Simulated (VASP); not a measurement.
# AlCu5: single point with PBE

AlCu5:

```
CELL_PARAMETERS angstrom
2.65489 0.00000 0.00000
0.00000 3.57630 0.00000
0.00000 0.00000 7.83549
ATOMIC_POSITIONS crystal
Al 0.50000 0.50000 0.50000
Cu 0.50000 0.50000 0.83634
Cu 0.00000 0.00000 0.67044
Cu 0.00000 0.00000 0.32956
Cu 0.50000 0.50000 0.16366
Cu 0.00000 0.00000 0.00000
```

```json
{
 "Program": "VASP 6.6.1",
 "Task": "single point",
 "Functional": "PBE",
 "Potentials or basis": "VASP PAW PBE potentials, release 64 (Al, Cu)",
 "Cutoff": "520 eV",
 "k mesh": "14 × 12 × 6",
 "Occupations": "gaussian, width 0.1 eV",
 "Spin": "no spin polarisation"
}
```

| Quantity | Value |
| --- | --- |
| Pressure | 0.5 GPa |
| Band gap on the k mesh | zero (bands 29 and 30 overlap by 3.79 eV) |

Stress tensor (GPa, compression positive):
```
0.38 0.00 0.00
0.00 0.51 0.00
0.00 0.00 0.47
```

Levels at points of the mesh, in eV from the Fermi level:
```tsv
k point	band 26	band 27	band 28	band 29	band 30	band 31	band 32	band 33
(0.00, 0.00, 0.00)	-2.11	-1.95	-1.66	0.74	1.56	1.91	4.28	4.55
(0.50, 0.00, 0.00)	-1.67	-1.53	-0.53	-0.33	-0.22	-0.14	5.90	6.36
(0.00, 0.50, 0.00)	-2.03	-1.95	-1.78	-1.72	-1.65	-1.64	3.77	4.19
(0.50, 0.50, 0.00)	-1.81	-1.72	0.57	1.10	1.84	1.96	1.97	2.62
(0.00, 0.00, 0.50)	-1.99	-1.66	-1.56	-1.00	1.57	2.53	4.28	6.41
(0.50, 0.00, 0.50)	-1.57	-1.44	-0.73	-0.64	0.28	0.53	4.34	5.00
(0.00, 0.50, 0.50)	-1.93	-1.84	-1.82	-1.78	-1.73	-1.43	1.99	2.16
(0.50, 0.50, 0.50)	-0.73	-0.43	-0.22	-0.19	0.57	1.12	2.99	3.42
```

Wall time 21 min on 1 thread of Intel Xeon 8259CL (shared host), peak memory 0.54 GiB.
